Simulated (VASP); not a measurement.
Write the native input for VASP 6.6.1 that does the following.

```yaml
Task: single point
Functional: r2SCAN
Potentials_or_basis: VASP PAW PBE potentials, release 64 (P)
Cutoff: 520 eV
k_mesh: 9 × 9 × 1
Occupations: gaussian, width 0.02 eV
Spin: no spin polarisation
Dipole_correction: yes
Further_INCAR_settings: ALGO = Normal; EDIFF = 1e-06; NBANDS = 12
```

The system is P, a slab with vacuum.

```
P
1.0
     3.40700    0.00000    0.00000
    -1.70350    2.95055    0.00000
     0.00000    0.00000   28.00000
P
2
Direct
  0.33333 0.66667 0.52809
  0.66667 0.33333 0.47191
```

One way to write it, as run:

POSCAR

```
P
1.0
    3.4070000000      0.0000000000      0.0000000000
   -1.7035000000      2.9505485507      0.0000000000
    0.0000000000      0.0000000000     28.0000000000
P
2
Direct
    0.3333333333      0.6666666667      0.5280892857
    0.6666666667      0.3333333333      0.4719107143
```

INCAR.step1

```
  PREC = Accurate
  ENCUT = 520
  ISMEAR = 0
  SIGMA = 0.02
  LREAL = False
  LASPH = True
  NELM = 60
  LDIPOL = True
  IDIPOL = 3
  DIPOL = 0.5 0.5 0.500
  NBANDS = 12
  GGA = PE
  ALGO = Normal
  EDIFF = 1E-4
  LWAVE = True
  LCHARG = False
```

INCAR.step2

```
  PREC = Accurate
  ENCUT = 520
  EDIFF = 1E-6
  ISMEAR = 0
  SIGMA = 0.02
  LREAL = False
  LASPH = True
  NELM = 60
  ALGO = Normal
  ISIF = 2
  LWAVE = False
  LCHARG = True
  LDIPOL = True
  IDIPOL = 3
  DIPOL = 0.5 0.5 0.500
  METAGGA = R2SCAN
  LMIXTAU = True
  LELF = True
  LVHAR = True
  LVACPOTAV = True
  NBANDS = 12
  ISTART = 1
```

KPOINTS

```
Automatic mesh
0
Gamma
  9 9 1
```

Potentials or basis: VASP PAW PBE potentials, release 64 (P).

Command:

```console
$ cat potpaw_PBE.64/P/POTCAR > POTCAR
$ cp INCAR.step1 INCAR
$ mpirun -np 1 vasp_std > vasp.out
$ cp INCAR.step2 INCAR
$ mpirun -np 1 vasp_std > vasp.out
```

It gave:

- Largest force: 4.590 eV/Å
- Band gap on the k mesh: 0.55 eV (least direct gap 2.44 eV)
- Ionisation potential of the upper face: 4.76 eV

Caveat: the PAW data sets were made with another functional, which shifts forces and pressure a little.

It took 4.7 min on 1 thread of Intel Xeon 8481C, with other jobs on the host, peak memory 0.42 GiB.
